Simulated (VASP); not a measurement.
GaN, 2 atoms in the cell. The cell holds a slab with vacuum, 2 atoms: a = 3.259 Å, b = 3.259 Å, c = 21.320 Å, α = 90.00°, β = 90.00°, γ = 120.00°. 

```yaml
Program: VASP 6.6.1
Task: single point
Functional: PBE
Dispersion: D3(BJ)
Potentials_or_basis: VASP PAW PBE potentials, release 64 (Ga_d, N)
Cutoff: 520 eV
k_mesh: 12 × 12 × 1
Occupations: gaussian, width 0.04 eV
Spin: no spin polarisation
Dipole_correction: yes
Further_INCAR_settings: ALGO = Normal; EDIFF = 1e-06; NBANDS = 16; NELMDL = -8
```

Potentials or basis: VASP PAW PBE potentials, release 64 (Ga_d, N).

Launch:

```bash
$ cat potpaw_PBE.64/Ga_d/POTCAR potpaw_PBE.64/N/POTCAR > POTCAR
$ mpirun -np 1 vasp_std > vasp.out
```

Hardware: 1 thread of Intel(R) Xeon(R) 6975P-C (Granite Rapids), on a shared host.

Task: How long does it take, and how much memory?

Result: Wall time 32 s on 1 thread of Intel(R) Xeon(R) 6975P-C (Granite Rapids) (shared host), peak memory 0.3 GiB. Counts: scf iterations 25, k points 19.
